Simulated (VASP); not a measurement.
# MoSe2 (P6_3/mmc) in VASP: notebook

MoSe2 is run at these levels: LDA; tasks: single point.

All numbers are computed with VASP 6.6.1; they aren't measurements. Logs are shortened: lines on timing, memory, paths and dates and some standing lists are left out, and cuts for length are marked.

**1. The cell of the first run**

It takes space group P6_3/mmc (No. 194, hexagonal). Conventional cell: a = 3.248 Å, b = 3.248 Å, c = 12.742 Å, α = 90.00°, β = 90.00°, γ = 120.00°. Within 3.3 Å of Mo (site symmetry -6m2) lie 6 Se at 2.50 Å and 6 Mo at 3.25 Å. Within 3.4 Å of Se (site symmetry 3m) lie 3 Mo at 2.50 Å and 7 Se at 3.25 to 3.31 Å.

**2. Single point, LDA**

The input, INCAR:

```
  ALGO = Normal
  EDIFF = 1E-6
  ENCUT = 500
  GGA = CA
  GGA_COMPAT = False
  ISIF = 2
  ISMEAR = 0
  LASPH = True
  LCHARG = True
  LELF = True
  LREAL = False
  LVHAR = True
  LWAVE = False
  NBANDS = 35
  NELM = 120
  PREC = Accurate
  SIGMA = 0.02
```

The input, KPOINTS:

```
k-points
0
Gamma
  15 15 4
```

The input, POSCAR:

```
MoSe2
1.0
    3.2482472144     -0.0000000028      0.0000000000
   -1.6241236048      2.8130646069      0.0000000000
    0.0000000000      0.0000000000     12.7420623038
Mo Se
2 4
Direct
    0.6666666667      0.3333333333      0.7500000000
    0.3333333333      0.6666666667      0.2500000000
    0.3333333333      0.6666666667      0.8800769983
    0.6666666667      0.3333333333      0.3800769983
    0.3333333333      0.6666666667      0.6199230017
    0.6666666667      0.3333333333      0.1199230017
```

Potentials or basis: VASP PAW LDA potentials, release 64 (Mo_sv, Se).

Started as:

```
cat potpaw_LDA.64/Mo_sv/POTCAR potpaw_LDA.64/Se/POTCAR > POTCAR
mpirun -np 1 vasp_std > vasp.out
```

OUTCAR:

```text
EDIFF = 1E-6
   ENCUT = 500
   GGA = CA
   ISIF = 2
   ISMEAR = 0
   LASPH = True
   LREAL = False
   NELM = 120
   PREC = Accurate

 ion  position               nearest neighbor table
   1  0.667  0.333  0.750-   3 2.50   5 2.50   3 2.50   5 2.50   3 2.50   5 2.50
   2  0.333  0.667  0.250-   4 2.50   6 2.50   4 2.50   6 2.50   4 2.50   6 2.50
   3  0.333  0.667  0.880-   1 2.50   1 2.50   1 2.50
   4  0.667  0.333  0.380-   2 2.50   2 2.50   2 2.50
   5  0.333  0.667  0.620-   1 2.50   1 2.50   1 2.50
   6  0.667  0.333  0.120-   2 2.50   2 2.50   2 2.50

  LATTYP: Found a hexagonal cell.
 ALAT       =     3.2482472144
 C/A-ratio  =     3.9227501673

  Lattice vectors:

 A1 = (   3.2482472144,  -0.0000000028,   0.0000000000)
 A2 = (  -1.6241236048,   2.8130646069,   0.0000000000)
 A3 = (   0.0000000000,   0.0000000000,  12.7420623038)

Analysis of symmetry for initial positions (statically):
=====================================================================
 Subroutine PRICEL returns:
 Original cell was already a primitive cell.

 Routine SETGRP: Setting up the symmetry group for a
 hexagonal supercell.

 Subroutine GETGRP returns: Found 24 space group operations
 (whereof 12 operations were pure point group operations)
 out of a pool of 24 trial point group operations.

The static configuration has the point symmetry D_3d.
 The point group associated with its full space group is D_6h.

Analysis of symmetry for dynamics (positions and initial velocities):
=====================================================================
 Subroutine PRICEL returns:
 Original cell was already a primitive cell.

 Routine SETGRP: Setting up the symmetry group for a
 hexagonal supercell.

 Subroutine GETGRP returns: Found 24 space group operations
 (whereof 12 operations were pure point group operations)
 out of a pool of 24 trial point group operations.

The dynamic configuration has the point symmetry D_3d.
 The point group associated with its full space group is D_6h.

 Subroutine INISYM returns: Found 24 space group operations
 (whereof 12 operations are pure point group operations),
 and found     1 'primitive' translations

----------------------------------------------------------------------------------------

                                     Primitive cell

  volume of cell :     116.4310

  direct lattice vectors                    reciprocal lattice vectors
     3.248247214 -0.000000003  0.000000000     0.307858342  0.177742096  0.000000000
    -1.624123605  2.813064607  0.000000000     0.000000000  0.355484193  0.000000000
     0.000000000  0.000000000 12.742062304     0.000000000  0.000000000  0.078480232

  length of vectors
     3.248247214  3.248247214 12.742062304     0.355484193  0.355484193  0.078480232

  position of ions in fractional coordinates (direct lattice)
     0.666666667  0.333333333  0.750000000
     0.333333333  0.666666667  0.250000000
     0.333333333  0.666666667  0.880076998
     0.666666667  0.333333333  0.380076998
     0.333333333  0.666666667  0.619923002
     0.666666667  0.333333333  0.119923002

  ion indices of the primitive-cell ions
   primitive index   ion index
                 1           1
                 2           2
                 3           3
                 4           4
                 5           5
                 6           6

----------------------------------------------------------------------------------------

 KPOINTS: k-points

Automatic generation of k-mesh.
 Grid dimensions read from file:
 generate k-points for:   15   15    4

 Generating k-lattice:

  Cartesian coordinates                     Fractional coordinates (reciprocal lattice)
     0.020523889  0.011849473  0.000000000     0.066666667  0.000000000  0.000000000
     0.000000000  0.023698946  0.000000000     0.000000000  0.066666667  0.000000000
     0.000000000  0.000000000  0.019620058     0.000000000  0.000000000  0.250000000

  Length of vectors
     0.023698946  0.023698946  0.019620058

  Shift w.r.t. Gamma in fractional coordinates (k-lattice)
     0.000000000  0.000000000  0.000000000

 Subroutine IBZKPT returns following result:
 ===========================================

 Found     81 irreducible k-points:

 Following reciprocal coordinates:
            Coordinates               Weight
  0.000000  0.000000  0.000000      1.000000
  0.066667  0.000000  0.000000      6.000000
  0.133333  0.000000  0.000000      6.000000
  0.200000  0.000000  0.000000      6.000000
  0.266667  0.000000  0.000000      6.000000
  0.333333 -0.000000  0.000000      6.000000
[... 16 lines left out ...]
  0.333333  0.200000  0.000000     12.000000
  0.400000  0.200000  0.000000      6.000000
 [... further k-points ...]
   k-points           NKPTS =     81   k-points in BZ     NKDIM =     81   number of bands    NBANDS=     35
   number of dos      NEDOS =    301   number of ions     NIONS =      6
   total plane-waves  NPLWV =  55296
   dimension x,y,z NGX =    24 NGY =   24 NGZ =   96
   dimension x,y,z NGXF=    48 NGYF=   48 NGZF=  192
   ions per type =               2   4
   NGX,Y,Z   is equivalent  to a cutoff of  12.28, 12.28, 12.53 a.u.
   NGXF,Y,Z  is equivalent  to a cutoff of  24.57, 24.57, 25.05 a.u.
 SYSTEM =  unknown system
   PREC   = accura    normal or accurate (medium, high low for compatibility)
   ISTART =      0    job   : 0-new  1-cont  2-samecut
   ICHARG =      2    charge: 1-file 2-atom 10-const
   ISPIN  =      1    spin polarized calculation?
   LNONCOLLINEAR =      F non collinear calculations
   LSORBIT =      F    spin-orbit coupling
   LASPH  =      T    aspherical Exc in radial PAW
   ENCUT  =  500.0 eV  36.75 Ry    6.06 a.u.   5.92  5.92 23.23*2*pi/ulx,y,z
   NELM   =    120;   NELMIN=  2; NELMDL= -5     # of ELM steps
   EDIFF  = 0.1E-05   stopping-criterion for ELM
   LREAL  =      F    real-space projection
   EDIFFG = 0.1E-04   stopping-criterion for IOM
   NSW    =      0    number of steps for IOM
   IBRION =     -1    ionic relax: 0-MD 1-quasi-New 2-CG
   NFREE  =      0    steps in history (QN), initial steepest desc. (CG)
   ISIF   =      2    stress and relaxation
   ISYM   =      2    0-nonsym 1-usesym 2-fastsym
   POTIM  = 0.5000    time-step for ionic-motion
   TEBEG  =    0.0;   TEEND  =   0.0 temperature during run
   PSTRESS=    0.0 pullay stress
   NELECT =      52.0000    total number of electrons
   NUPDOWN=      -1.0000    fix difference up-down
   EMIN   =  10.00;   EMAX   =-10.00  energy-range for DOS
   EFERMI =   0.00;   METHOD = LEGACY
   ISMEAR =     0;   SIGMA  =   0.02  broadening in eV -4-tet -1-fermi 0-gaus
   EFERMI_NEDOS =   21; number of points for ismear=-14 and -15
   IALGO  =     38    algorithm
   IMIX   =      4    mixing-type and parameters
     AMIX     =   0.40;   BMIX     =  1.00
     AMIX_MAG =   1.60;   BMIX_MAG =  1.00
  volume/ion in A,a.u.               =      19.41       130.95
  Fermi-wavevector in a.u.,A,eV,Ry     =   1.251372  2.364750 21.305798  1.565932
  Thomas-Fermi vector in A             =   2.385323
   LORBIT       =      0    0 simple, 1 ext, 2 COOP (PROOUT), +10 PAW based schemes
   GGA     = CA    functional components
   LHFCALC =     F    Hartree Fock is set to
   AEXX    =    0.0000 exact exchange contribution
   IVDW    =     0    specifies the selected vdW correction
   LEPSILON=     F    determine dielectric tensor
   LRPA    =     F    only Hartree local field effects (RPA)
 non-spin polarized calculation
 Gauss-broadening in eV      SIGMA  =   0.02
  energy-cutoff  :      500.00
  volume of cell :      116.43
 maximum number of plane-waves:      2996
 NGX is ok and might be reduce to    24

 number of electron      51.9999991 magnetization

 Free energy of the ion-electron system (eV)
  ---------------------------------------------------
  ext. energy  EPLUGINS =         0.00000000
  ---------------------------------------------------
  free energy    TOTEN  =       -45.26858079 eV

  energy without entropy =      -45.26858079  energy(sigma->0) =      -45.26858079

 E-fermi :   7.1112     XC(G=0): -11.1451

 val. band max:        6.9187855129   @ k =   0.0000   0.0000   0.0000
 cond. band min:       7.6574341346   @ k =   0.2000   0.2000   0.0000
 fundamental gap:      0.7386486217
 Fermi energy:         7.1111639295

 k-point     1 :       0.0000    0.0000    0.0000
  band No.  band energies     occupation
      1     -53.9109      2.00000
      2     -53.9109      2.00000
      3     -28.3056      2.00000
      4     -28.3055      2.00000
      5     -28.0646      2.00000
      6     -28.0646      2.00000
[... 27 lines left out ...]
     34       9.8953      0.00000
     35      12.3223      0.00000

 k-point     2 :       0.0667    0.0000    0.0000
  band No.  band energies     occupation
      1     -53.9096      2.00000
      2     -53.9096      2.00000
      3     -28.3027      2.00000
      4     -28.3026      2.00000
      5     -28.0785      2.00000
      6     -28.0785      2.00000
[... 27 lines left out ...]
     34       9.8044      0.00000
     35      12.7210      0.00000

 k-point     3 :       0.1333    0.0000    0.0000
  band No.  band energies     occupation
      1     -53.9059      2.00000
      2     -53.9059      2.00000
      3     -28.2944      2.00000
      4     -28.2943      2.00000
      5     -28.1174      2.00000
      6     -28.1174      2.00000
[... 27 lines left out ...]
     34       9.9553      0.00000
     35      13.4809      0.00000

 k-point     4 :       0.2000    0.0000    0.0000
  band No.  band energies     occupation
      1     -53.9005      2.00000
      2     -53.9005      2.00000
      3     -28.2822      2.00000
      4     -28.2821      2.00000
      5     -28.1743      2.00000
      6     -28.1743      2.00000
[... 27 lines left out ...]
     34      10.2908      0.00000
     35      13.9480      0.00000

 k-point     5 :       0.2667    0.0000    0.0000
  band No.  band energies     occupation
      1     -53.8942      2.00000
      2     -53.8942      2.00000
      3     -28.2681      2.00000
      4     -28.2681      2.00000
      5     -28.2390      2.00000
      6     -28.2390      2.00000
[... 638 lines left out ...]
 k-point    22 :       0.2667    0.2000    0.0000
  band No.  band energies     occupation
      1     -53.8824      2.00000
      2     -53.8824      2.00000
      3     -28.3163      2.00000
      4     -28.3163      2.00000
      5     -28.2415      2.00000
      6     -28.2414      2.00000
[... 27 lines left out ...]
     34      11.3848      0.00000
     35      13.1447      0.00000

 k-point    23 :       0.3333    0.2000    0.0000
  band No.  band energies     occupation
      1     -53.8794      2.00000
      2     -53.8794      2.00000
      3     -28.3347      2.00000
      4     -28.3347      2.00000
      5     -28.2347      2.00000
      6     -28.2347      2.00000
[... 27 lines left out ...]
     34      11.3749      0.00000
     35      12.5861      0.00000

 k-point    24 :       0.4000    0.2000    0.0000
  band No.  band energies     occupation
      1     -53.8784      2.00000
      2     -53.8784      2.00000
      3     -28.3409      2.00000
      4     -28.3409      2.00000
      5     -28.2323      2.00000
      6     -28.2323      2.00000
[... 27 lines left out ...]
     34      11.3443      0.00000
     35      12.5331      0.00000

 [... further k-points ...]

------------------------ aborting loop because EDIFF is reached ----------------------------------------

  FORCE on cell =-STRESS in cart. coord.  units (eV):
  Direction    XX          YY          ZZ          XY          YZ          ZX
  --------------------------------------------------------------------------------------
  -------------------------------------------------------------------------------------
  Total        0.3749731      0.3749731      0.4928902     -0.0000000      0.0000000      0.0000000
  in kB        5.1599105      5.1599105      6.7825387     -0.0000000      0.0000000      0.0000000
  external PRESSURE =       5.7007866 kB  Pullay stress =       0.0000000 kB

 VOLUME and BASIS-vectors are now :
 -----------------------------------------------------------------------------
  energy-cutoff  :      500.00
  volume of cell :      116.43
      direct lattice vectors                 reciprocal lattice vectors
     3.248247214 -0.000000003  0.000000000     0.307858342  0.177742096  0.000000000
    -1.624123605  2.813064607  0.000000000     0.000000000  0.355484193  0.000000000
     0.000000000  0.000000000 12.742062304     0.000000000  0.000000000  0.078480232

 POSITION                                       TOTAL-FORCE (eV/Angst)
 -----------------------------------------------------------------------------------
      1.62412      0.93769      9.55655        -0.000000      0.000000      0.000000
      0.00000      1.87538      3.18552         0.000000     -0.000000      0.000000
      0.00000      1.87538     11.21400         0.000000     -0.000000      0.076018
      1.62412      0.93769      4.84296        -0.000000      0.000000      0.076018
      0.00000      1.87538      7.89910         0.000000     -0.000000     -0.076018
      1.62412      0.93769      1.52807        -0.000000      0.000000     -0.076018
 -----------------------------------------------------------------------------------
    total drift:                               -0.000000      0.000000     -0.000000

  FREE ENERGIE OF THE ION-ELECTRON SYSTEM (eV)
  ---------------------------------------------------
  free  energy   TOTEN  =       -45.2685807879 eV

  energy  without entropy=      -45.2685807879  energy(sigma->0) =      -45.26858079
```

Wall time 7.1 min (1 thread of Oxide Virtual Turin-like, shared host); peak memory 0.32 GiB.

What came out:

| Property | Result |
| --- | --- |
| Free energy | -45.2686 eV |
| Pressure | 0.6 GPa |
| Largest force | 0.076 eV/Å |
| Band gap on the k mesh | 0.74 eV (least direct gap 1.52 eV) |

Forces in eV/Å, atoms in the order of the input:
```
Mo   0.000  0.000  0.000
Mo   0.000  0.000  0.000
Se   0.000  0.000  0.076
Se   0.000  0.000  0.076
Se   0.000  0.000 -0.076
Se   0.000  0.000 -0.076
```

**3. Single point, LDA**

The input, INCAR:

```
SYSTEM = MoSe2
ALGO = Normal
EDIFF = 1E-6
ENCUT = 500
GGA_COMPAT = .False.
ISIF = 2
ISMEAR = 0
LASPH = .True.
LCHARG = .True.
LELF = .True.
LREAL = .False.
LVHAR = .True.
LWAVE = .False.
NBANDS = 35
NELM = 120
PREC = Accurate
SIGMA = 0.02
```

The input, KPOINTS:

```
k-points
0
Gamma
  15 15 4
  0 0 0
```

POSCAR is that of step 2.

Potentials or basis: VASP PAW LDA potentials, release 64 (Mo_sv, Se).

Started as:

```
cat potpaw_LDA.64/Mo_sv/POTCAR potpaw_LDA.64/Se/POTCAR > POTCAR
mpirun -np 1 vasp_std > vasp.out
```

OUTCAR:

```text
SYSTEM = MoSe2
   EDIFF = 1E-6
   ENCUT = 500
   ISIF = 2
   ISMEAR = 0
   LASPH = .True.
   LREAL = .False.
   NELM = 120
   PREC = Accurate

 ion  position               nearest neighbor table
   1  0.667  0.333  0.750-   3 2.50   5 2.50   3 2.50   5 2.50   3 2.50   5 2.50
   2  0.333  0.667  0.250-   4 2.50   6 2.50   4 2.50   6 2.50   4 2.50   6 2.50
   3  0.333  0.667  0.880-   1 2.50   1 2.50   1 2.50
   4  0.667  0.333  0.380-   2 2.50   2 2.50   2 2.50
   5  0.333  0.667  0.620-   1 2.50   1 2.50   1 2.50
   6  0.667  0.333  0.120-   2 2.50   2 2.50   2 2.50

  LATTYP: Found a hexagonal cell.
 ALAT       =     3.2482472144
 C/A-ratio  =     3.9227501673

  Lattice vectors:

 A1 = (   3.2482472144,  -0.0000000028,   0.0000000000)
 A2 = (  -1.6241236048,   2.8130646069,   0.0000000000)
 A3 = (   0.0000000000,   0.0000000000,  12.7420623038)

Analysis of symmetry for initial positions (statically):
=====================================================================
 Subroutine PRICEL returns:
[... 185 lines left out ...]
 cond. band min:       7.6574341346   @ k =   0.2000   0.2000   0.0000
 fundamental gap:      0.7386486217
 Fermi energy:         7.1111639295

 k-point     1 :       0.0000    0.0000    0.0000
  band No.  band energies     occupation
      1     -53.9109      2.00000
      2     -53.9109      2.00000
      3     -28.3056      2.00000
      4     -28.3055      2.00000
      5     -28.0646      2.00000
      6     -28.0646      2.00000
[... 901 lines left out ...]
     34      11.3443      0.00000
     35      12.5331      0.00000

 [... further k-points ...]

------------------------ aborting loop because EDIFF is reached ----------------------------------------

  FORCE on cell =-STRESS in cart. coord.  units (eV):
  Direction    XX          YY          ZZ          XY          YZ          ZX
  --------------------------------------------------------------------------------------
  -------------------------------------------------------------------------------------
  Total        0.3749731      0.3749731      0.4928902     -0.0000000      0.0000000      0.0000000
  in kB        5.1599105      5.1599105      6.7825387     -0.0000000      0.0000000      0.0000000
  external PRESSURE =       5.7007866 kB  Pullay stress =       0.0000000 kB

 VOLUME and BASIS-vectors are now :
 -----------------------------------------------------------------------------
  energy-cutoff  :      500.00
  volume of cell :      116.43
      direct lattice vectors                 reciprocal lattice vectors
     3.248247214 -0.000000003  0.000000000     0.307858342  0.177742096  0.000000000
    -1.624123605  2.813064607  0.000000000     0.000000000  0.355484193  0.000000000
     0.000000000  0.000000000 12.742062304     0.000000000  0.000000000  0.078480232

 POSITION                                       TOTAL-FORCE (eV/Angst)
 -----------------------------------------------------------------------------------
      1.62412      0.93769      9.55655        -0.000000      0.000000      0.000000
      0.00000      1.87538      3.18552         0.000000     -0.000000      0.000000
      0.00000      1.87538     11.21400         0.000000     -0.000000      0.076018
      1.62412      0.93769      4.84296        -0.000000      0.000000      0.076018
      0.00000      1.87538      7.89910         0.000000     -0.000000     -0.076018
      1.62412      0.93769      1.52807        -0.000000      0.000000     -0.076018
 -----------------------------------------------------------------------------------
    total drift:                               -0.000000      0.000000     -0.000000

  FREE ENERGIE OF THE ION-ELECTRON SYSTEM (eV)
  ---------------------------------------------------
  free  energy   TOTEN  =       -45.2685807879 eV

  energy  without entropy=      -45.2685807879  energy(sigma->0) =      -45.26858079
```

OSZICAR:

```text
N       E                     dE             d eps       ncg     rms          rms(c)
DAV:   1     0.442059852141E+03    0.44206E+03   -0.27970E+04  6310   0.135E+03
DAV:   2    -0.224006027373E+02   -0.46446E+03   -0.44952E+03  6686   0.363E+02
DAV:   3    -0.468205851204E+02   -0.24420E+02   -0.23869E+02  6660   0.728E+01
DAV:   4    -0.472729216819E+02   -0.45234E+00   -0.45088E+00  6570   0.960E+00
DAV:   5    -0.472773300060E+02   -0.44083E-02   -0.44074E-02  6612   0.976E-01    0.276E+01
DAV:   6    -0.459308597314E+02    0.13465E+01   -0.78033E+00  6236   0.188E+01    0.726E+00
DAV:   7    -0.456084737638E+02    0.32239E+00   -0.47131E+00  6082   0.132E+01    0.728E+00
DAV:   8    -0.452719227803E+02    0.33655E+00   -0.68811E-01  6186   0.577E+00    0.171E+00
DAV:   9    -0.452725765822E+02   -0.65380E-03   -0.86898E-02  6318   0.137E+00    0.851E-01
DAV:  10    -0.452685354646E+02    0.40411E-02   -0.15356E-02  6154   0.851E-01    0.107E-01
DAV:  11    -0.452686072164E+02   -0.71752E-04   -0.96767E-04  6256   0.152E-01    0.501E-02
DAV:  12    -0.452685835870E+02    0.23629E-04   -0.65564E-05  6298   0.462E-02    0.314E-02
DAV:  13    -0.452685815516E+02    0.20354E-05   -0.44295E-05  6241   0.356E-02    0.174E-02
DAV:  14    -0.452685807879E+02    0.76371E-06   -0.42679E-06  5279   0.131E-02
   1 F= -.45268581E+02 E0= -.45268581E+02  d E =-.823583E-45
```

Wall time 6 min (1 thread of Oxide Virtual Turin-like, shared host); peak memory 0.32 GiB.

Results:

| Quantity | Value |
| --- | --- |
| Free energy | -45.2686 eV |
| Pressure | 0.6 GPa |
| Largest force | 0.076 eV/Å |
| Band gap on the k mesh | 0.74 eV (least direct gap 1.52 eV) |

Forces in eV/Å, atoms in the order of the input:
```
Mo   0.000  0.000  0.000
Mo   0.000  0.000  0.000
Se   0.000  0.000  0.076
Se   0.000  0.000  0.076
Se   0.000  0.000 -0.076
Se   0.000  0.000 -0.076
```
